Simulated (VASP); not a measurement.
**Ge2As: single point with PBE**

Ge2As:

```xyz
3
Lattice="-1.8915 1.9020 4.1468 1.8915 -1.9020 4.1468 1.8915 1.9020 -4.1468" Properties=species:S:1:pos:R:3 pbc="T T T"
Ge    0.0000    0.0000    6.9278
Ge    0.0000    0.0000    1.3658
As    0.0000    0.0000    4.1468
```

The cell was generated, and may not be a known phase.

- Program: VASP 6.6.1
- Task: single point
- Functional: PBE
- Potentials or basis: VASP PAW PBE potentials, release 64 (Ge_d, As)
- Cutoff: 500 eV
- k mesh: 6 × 6 × 6
- Occupations: gaussian, width 0.2 eV
- Spin: no spin polarisation
- Dipole correction: no
- Further INCAR settings: ALGO = Normal; EDIFF = 1e-06; NBANDS = 24

```
Pressure               : 0.2 GPa
Band gap on the k mesh : zero (an odd number of electrons rules out a gap without spin polarisation)
```

Stress tensor (GPa, compression positive):
```
 0.40  0.00  0.00
 0.00 -0.01  0.00
 0.00  0.00  0.22
```

Levels at points of the mesh, in eV from the Fermi level:
```
           k point  band 13  band 14  band 15  band 16  band 17  band 18  band 19  band 20
(0.00, 0.00, 0.00)    -4.78    -2.96    -2.55    -1.31    -1.24    -0.21    -0.13     4.84
(0.50, 0.00, 0.00)    -6.86    -5.14    -0.36     0.50     0.66     0.75     2.60     3.05
(0.00, 0.50, 0.00)    -6.84    -5.12    -0.41     0.44     0.60     0.69     2.60     3.00
(0.50, 0.50, 0.00)    -7.14    -5.97    -4.09    -3.34    -1.00    -0.56     2.23     2.90
(0.50, 0.50, 0.50)    -6.20    -2.98    -2.90     2.08     2.77     2.91     4.07     4.11
```

Wall time 54 s on 1 thread of Intel Xeon 8481C, with other jobs on the host, peak memory 0.23 GiB.

Caveat: an odd number of electrons without spin polarisation forces a metal; a magnetic or distorted state may lie lower.
